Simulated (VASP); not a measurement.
MoS4, 5 atoms in the cell. The cell holds a slab with vacuum, 5 atoms: a = 3.143 Å, b = 3.143 Å, c = 24.452 Å, α = 90.00°, β = 90.00°, γ = 120.00°. 

- Program: VASP 6.6.1
- Task: single point
- Functional: PBEsol
- Potentials or basis: VASP PAW PBE potentials, release 64 (S, Mo_sv)
- Cutoff: 520 eV
- k mesh: 9 × 9 × 1
- Occupations: gaussian, width 0.05 eV
- Spin: no spin polarisation
- Dipole correction: yes
- Further INCAR settings: ALGO = Normal; EDIFF = 1e-06; NBANDS = 27

Potentials or basis: VASP PAW PBE potentials, release 64 (S, Mo_sv).

Command:

```console
$ cat potpaw_PBE.64/S/POTCAR potpaw_PBE.64/Mo_sv/POTCAR > POTCAR
$ mpirun -np 1 vasp_std > vasp.out
```

Hardware: 1 thread of AMD EPYC 9R45 96-Core Processor (Zen 5), on a shared host.

Question: How long does it take, and how much memory?

Answer: It took 2.1 min on 1 thread of AMD EPYC 9R45 96-Core Processor (Zen 5), on a shared host, peak memory 0.31 GiB. Counts: scf iterations 39, k points 12.
